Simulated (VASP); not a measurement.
# Fe (Fd-3m) in VASP: further runs

Fe is run at these levels: PBE; tasks: electric field gradients, single point.

Everything below comes from runs of VASP 6.6.1. Logs are shortened: lines on timing, memory, paths and dates and some standing lists are left out, and cuts for length are marked.

## Step 1: The cell of the first run

It takes space group Fd-3m (No. 227, cubic). The conventional cell has a = 4.905 Å, b = 4.905 Å, c = 4.905 Å, α = 90.00°, β = 90.00°, γ = 90.00°. Fe (site symmetry -43m) has 4 Fe at 2.12 Å within 2.8 Å.

This isn't the form of Fe at room conditions, which is bcc.

## Step 2: Electric field gradients, PBE, collinear spin, ferromagnetic start (14.75 Å³/atom)

Contents of INCAR:

```
SYSTEM = Fe
ALGO     = Normal         ! electronic algorithm
EDIFF    = 1E-8           ! SCF threshold, eV
ENCUT    = 520            ! plane-wave cutoff, eV
GGA      = PE             ! functional
ISIF     = 2              ! what is computed and relaxed
ISMEAR   = -1             ! smearing method
ISPIN    = 2              ! spin polarisation
LASPH    = .TRUE.         ! aspherical terms in the spheres
LCHARG   = .FALSE.        ! write CHGCAR
LEFG     = .TRUE.       
LMAXMIX  = 4              ! l up to which the mixer works
LORBIT   = 11             ! projections on sites
LREAL    = .FALSE.        ! projectors in reciprocal space
LWAVE    = .FALSE.        ! write WAVECAR
MAGMOM   = 3 3            ! initial moments
NBANDS   = 19             ! bands
NELM     = 150            ! most SCF steps
PREC     = Accurate       ! precision mode
SIGMA    = 0.03           ! smearing width, eV
```

Contents of KPOINTS:

```
k-points
0
G
  13 13 13
  0 0 0
```

Contents of POSCAR:

```
Fe
1.0
    0.0000000000      2.4522840235      2.4522840235
    2.4522840235      0.0000000000      2.4522840235
    2.4522840235      2.4522840235      0.0000000000
Fe
2
Direct
    0.0000000000      0.0000000000      0.0000000000
    0.2500000000      0.2500000000      0.2500000000
```

Potentials or basis: VASP PAW PBE potentials, release 64 (Fe).

Command:

```console
> cat potpaw_PBE.64/Fe/POTCAR > POTCAR
> mpirun -np 1 vasp_std > vasp.out
```

OUTCAR:

```text
SYSTEM = Fe
   EDIFF = 1E-8
   ENCUT = 520
   GGA = PE
   ISIF = 2
   ISMEAR = -1
   ISPIN = 2
   LASPH = .TRUE.
   LORBIT = 11
   LREAL = .FALSE.
   NELM = 150
   PREC = Accurate

 ion  position               nearest neighbor table
   1  0.000  0.000  0.000-   2 2.12   2 2.12   2 2.12   2 2.12
   2  0.250  0.250  0.250-   1 2.12   1 2.12   1 2.12   1 2.12

  LATTYP: Found a face centered cubic cell.
 ALAT       =     4.9045680470

  Lattice vectors:

 A1 = (   0.0000000000,   2.4522840235,   2.4522840235)
 A2 = (   2.4522840235,   0.0000000000,   2.4522840235)
 A3 = (   2.4522840235,   2.4522840235,   0.0000000000)

Analysis of symmetry for initial positions (statically):
=====================================================================
 Subroutine PRICEL returns:
 Original cell was already a primitive cell.

 Routine SETGRP: Setting up the symmetry group for a
 face centered cubic supercell.

 Subroutine GETGRP returns: Found 48 space group operations
 (whereof 24 operations were pure point group operations)
 out of a pool of 48 trial point group operations.

The static configuration has the point symmetry T_d .
 The point group associated with its full space group is O_h .

Analysis of symmetry for dynamics (positions and initial velocities):
=====================================================================
 Subroutine PRICEL returns:
 Original cell was already a primitive cell.

 Routine SETGRP: Setting up the symmetry group for a
 face centered cubic supercell.

 Subroutine GETGRP returns: Found 48 space group operations
 (whereof 24 operations were pure point group operations)
 out of a pool of 48 trial point group operations.

The dynamic configuration has the point symmetry T_d .
 The point group associated with its full space group is O_h .

Analysis of structural, dynamic, and magnetic symmetry:
=====================================================================
 Subroutine PRICEL returns:
 Original cell was already a primitive cell.

 Routine SETGRP: Setting up the symmetry group for a
 face centered cubic supercell.

 Subroutine GETGRP returns: Found 48 space group operations
 (whereof 24 operations were pure point group operations)
 out of a pool of 48 trial point group operations.

The overall configuration has the point symmetry T_d .
 The point group associated with its full space group is O_h .

 Subroutine INISYM returns: Found 48 space group operations
 (whereof 24 operations are pure point group operations),
 and found     1 'primitive' translations

----------------------------------------------------------------------------------------

                                     Primitive cell

  volume of cell :      29.4946

  direct lattice vectors                    reciprocal lattice vectors
     0.000000000  2.452284023  2.452284023    -0.203891554  0.203891554  0.203891554
     2.452284023  0.000000000  2.452284023     0.203891554 -0.203891554  0.203891554
     2.452284023  2.452284023  0.000000000     0.203891554  0.203891554 -0.203891554

  length of vectors
     3.468053325  3.468053325  3.468053325     0.353150530  0.353150530  0.353150530

  position of ions in fractional coordinates (direct lattice)
     0.000000000  0.000000000  0.000000000
     0.250000000  0.250000000  0.250000000

  ion indices of the primitive-cell ions
   primitive index   ion index
                 1           1
                 2           2

----------------------------------------------------------------------------------------

 KPOINTS: k-points

Automatic generation of k-mesh.
 Grid dimensions read from file:
 generate k-points for:   13   13   13

 Generating k-lattice:

  Cartesian coordinates                     Fractional coordinates (reciprocal lattice)
    -0.015683966  0.015683966  0.015683966     0.076923077  0.000000000  0.000000000
     0.015683966 -0.015683966  0.015683966     0.000000000  0.076923077  0.000000000
     0.015683966  0.015683966 -0.015683966     0.000000000  0.000000000  0.076923077

  Length of vectors
     0.027165425  0.027165425  0.027165425

  Shift w.r.t. Gamma in fractional coordinates (k-lattice)
     0.000000000  0.000000000  0.000000000

 Subroutine IBZKPT returns following result:
 ===========================================

 Found     84 irreducible k-points:

 Following reciprocal coordinates:
            Coordinates               Weight
  0.000000  0.000000  0.000000      1.000000
  0.076923  0.000000  0.000000      8.000000
  0.153846  0.000000  0.000000      8.000000
  0.230769  0.000000  0.000000      8.000000
  0.307692  0.000000  0.000000      8.000000
  0.384615  0.000000  0.000000      8.000000
[... 16 lines left out ...]
  0.384615  0.153846  0.000000     24.000000
  0.461538  0.153846  0.000000     24.000000
 [... further k-points ...]
   k-points           NKPTS =     84   k-points in BZ     NKDIM =     84   number of bands    NBANDS=     19
   number of dos      NEDOS =    301   number of ions     NIONS =      2
   total plane-waves  NPLWV =  21952
   dimension x,y,z NGX =    28 NGY =   28 NGZ =   28
   dimension x,y,z NGXF=    56 NGYF=   56 NGZF=   56
   ions per type =               2
   NGX,Y,Z   is equivalent  to a cutoff of  13.42, 13.42, 13.42 a.u.
   NGXF,Y,Z  is equivalent  to a cutoff of  26.84, 26.84, 26.84 a.u.
 SYSTEM =  Fe
   PREC   = accura    normal or accurate (medium, high low for compatibility)
   ISTART =      0    job   : 0-new  1-cont  2-samecut
   ICHARG =      2    charge: 1-file 2-atom 10-const
   ISPIN  =      2    spin polarized calculation?
   LNONCOLLINEAR =      F non collinear calculations
   LSORBIT =      F    spin-orbit coupling
   LASPH  =      T    aspherical Exc in radial PAW
   ENCUT  =  520.0 eV  38.22 Ry    6.18 a.u.   6.45  6.45  6.45*2*pi/ulx,y,z
   NELM   =    150;   NELMIN=  2; NELMDL= -5     # of ELM steps
   EDIFF  = 0.1E-07   stopping-criterion for ELM
   LREAL  =      F    real-space projection
   EDIFFG = 0.1E-06   stopping-criterion for IOM
   NSW    =      0    number of steps for IOM
   IBRION =     -1    ionic relax: 0-MD 1-quasi-New 2-CG
   NFREE  =      0    steps in history (QN), initial steepest desc. (CG)
   ISIF   =      2    stress and relaxation
   ISYM   =      2    0-nonsym 1-usesym 2-fastsym
   POTIM  = 0.5000    time-step for ionic-motion
   TEBEG  =    0.0;   TEEND  =   0.0 temperature during run
   PSTRESS=    0.0 pullay stress
   NELECT =      16.0000    total number of electrons
   NUPDOWN=      -1.0000    fix difference up-down
   EMIN   =  10.00;   EMAX   =-10.00  energy-range for DOS
   EFERMI =   0.00;   METHOD = LEGACY
   ISMEAR =    -1;   SIGMA  =   0.03  broadening in eV -4-tet -1-fermi 0-gaus
   EFERMI_NEDOS =   21; number of points for ismear=-14 and -15
   IALGO  =     38    algorithm
   IMIX   =      4    mixing-type and parameters
     AMIX     =   0.40;   BMIX     =  1.00
     AMIX_MAG =   1.60;   BMIX_MAG =  1.00
  volume/ion in A,a.u.               =      14.75        99.52
  Fermi-wavevector in a.u.,A,eV,Ry     =   1.335162  2.523091 24.254539  1.782658
  Thomas-Fermi vector in A             =   2.463888
   LORBIT       =     11    0 simple, 1 ext, 2 COOP (PROOUT), +10 PAW based schemes
   GGA     = PE    functional components
   LHFCALC =     F    Hartree Fock is set to
   AEXX    =    0.0000 exact exchange contribution
   IVDW    =     0    specifies the selected vdW correction
   LEPSILON=     F    determine dielectric tensor
   LRPA    =     F    only Hartree local field effects (RPA)
 spin polarized calculation
  energy-cutoff  :      520.00
  volume of cell :       29.49
 maximum number of plane-waves:       821
 NGX is ok and might be reduce to    28
   NGX = 13   NGY = 13   NGZ = 13

 number of electron      16.0000001 magnetization       0.0007294

 number of electron      16.0000001 magnetization      -0.0000155

 Free energy of the ion-electron system (eV)
  ---------------------------------------------------
  ext. energy  EPLUGINS =         0.00000000
  ---------------------------------------------------
  free energy    TOTEN  =       -13.98599362 eV

  energy without entropy =      -13.97868906  energy(sigma->0) =      -13.98234134

 E-fermi :   3.4249     XC(G=0): -11.4168

 val. band max:        3.4233191747   @ k =   0.3846   0.0000   0.0000
 cond. band min:       3.4503225286   @ k =   0.2308   0.2308   0.0000
 fundamental gap:      0.0270033539
 Fermi energy:         3.4249450631

 spin component 1

 k-point     1 :       0.0000    0.0000    0.0000
  band No.  band energies     occupation
      1      -3.1227      1.00000
      2       0.7716      1.00000
      3       0.7716      1.00000
      4       1.0507      1.00000
      5       1.0507      1.00000
      6       1.0507      1.00000
[... 11 lines left out ...]
     18      19.1307      0.00000
     19      20.2275      0.00000
[... 485 lines left out ...]
 k-point    24 :       0.4615    0.1538    0.0000
  band No.  band energies     occupation
      1      -0.1072      1.00000
      2       0.2700      1.00000
      3       1.0017      1.00000
      4       1.0603      1.00000
      5       1.2607      1.00000
      6       1.6544      1.00000
[... 11 lines left out ...]
     18      21.5933      0.00000
     19      23.1743      0.00000

 [... further k-points ...]

 spin component 2

 k-point     1 :       0.0000    0.0000    0.0000
  band No.  band energies     occupation
      1      -3.1227      1.00000
      2       0.7716      1.00000
      3       0.7716      1.00000
      4       1.0507      1.00000
      5       1.0507      1.00000
      6       1.0507      1.00000
[... 11 lines left out ...]
     18      19.1307      0.00000
     19      20.2275      0.00000
[... 485 lines left out ...]
 k-point    24 :       0.4615    0.1538    0.0000
  band No.  band energies     occupation
      1      -0.1072      1.00000
      2       0.2700      1.00000
      3       1.0017      1.00000
      4       1.0603      1.00000
      5       1.2607      1.00000
      6       1.6544      1.00000
[... 11 lines left out ...]
     18      21.5933      0.00000
     19      23.1743      0.00000

 [... further k-points ...]
[... 5 lines left out ...]
  --------------------------------------------------------------------------------------
  -------------------------------------------------------------------------------------
  Total       -0.7723776     -0.7723776     -0.7723776     -0.0000000     -0.0000000     -0.0000000
  in kB      -41.9563719    -41.9563719    -41.9563719     -0.0000000     -0.0000000     -0.0000000
  external PRESSURE =     -41.9563719 kB  Pullay stress =       0.0000000 kB

 VOLUME and BASIS-vectors are now :
 -----------------------------------------------------------------------------
  energy-cutoff  :      520.00
  volume of cell :       29.49
      direct lattice vectors                 reciprocal lattice vectors
     0.000000000  2.452284023  2.452284023    -0.203891554  0.203891554  0.203891554
     2.452284023  0.000000000  2.452284023     0.203891554 -0.203891554  0.203891554
     2.452284023  2.452284023  0.000000000     0.203891554  0.203891554 -0.203891554

 POSITION                                       TOTAL-FORCE (eV/Angst)
 -----------------------------------------------------------------------------------
      0.00000      0.00000      0.00000         0.000000      0.000000      0.000000
      1.22614      1.22614      1.22614        -0.000000     -0.000000     -0.000000
 -----------------------------------------------------------------------------------
    total drift:                                0.000000      0.000000      0.000000

  FREE ENERGIE OF THE ION-ELECTRON SYSTEM (eV)
  ---------------------------------------------------
  free  energy   TOTEN  =       -13.9859936188 eV

  energy  without entropy=      -13.9786890642  energy(sigma->0) =      -13.98234134

 Electric field gradients (V/A^2)
---------------------------------------------------------------------
 ion       V_xx      V_yy      V_zz      V_xy      V_xz      V_yz
---------------------------------------------------------------------
   1       0.000    -0.000    -0.000     0.001     0.001     0.001
   2       0.000    -0.000    -0.000     0.001     0.001     0.001
---------------------------------------------------------------------

 Electric field gradients after diagonalization (V/A^2)
 (convention: |V_zz| > |V_xx| > |V_yy|)
----------------------------------------------------------------------
 ion       V_xx      V_yy      V_zz     asymmetry (V_yy - V_xx)/ V_zz
----------------------------------------------------------------------
   1      -0.001    -0.001     0.001       0.000
   2      -0.001    -0.001     0.001       0.000
----------------------------------------------------------------------

           NMR quadrupolar parameters

 Cq : quadrupolar parameter    Cq=e*Q*V_zz/h
 eta: asymmetry parameters     (V_yy - V_xx)/ V_zz
 Q  : nuclear electric quadrupole moment in mb (millibarn)
----------------------------------------------------------------------
 ion       Cq(MHz)       eta       Q (mb)
----------------------------------------------------------------------
   1       0.000       0.000       1.000
   2       0.000       0.000       1.000
----------------------------------------------------------------------

 total charge

# of ion       s       p       d       tot
------------------------------------------
    1        0.577   0.425   6.443   7.444
    2        0.577   0.425   6.443   7.444
--------------------------------------------------
tot          1.153   0.850  12.885  14.888

 magnetization (x)

# of ion       s       p       d       tot
------------------------------------------
    1        0.000   0.000  -0.000  -0.000
    2        0.000   0.000  -0.000  -0.000
--------------------------------------------------
tot          0.000   0.000  -0.000  -0.000
```

Run time: 54 s. Hardware: 1 thread of Intel Xeon 6975P-C (Granite Rapids), shared host; peak memory 0.21 GiB.

What came out:

- Free energy: -13.9860 eV
- Pressure: -4.2 GPa
- Band gap on the k mesh: zero (filled and empty bands overlap)
- Net moment: 0.00 μB per cell
- Largest electric field gradient by atom: under 0.05 V/Å² on every atom
- Valence electrons inside the program's atomic spheres: Fe 7.44

Caveat: the cell stands under tension; the moments typed at the start vanished in this run.

(Continued in part 2 of 2.)

The gap in the log of VASP goes by the Fermi energy; the results here count the filled bands.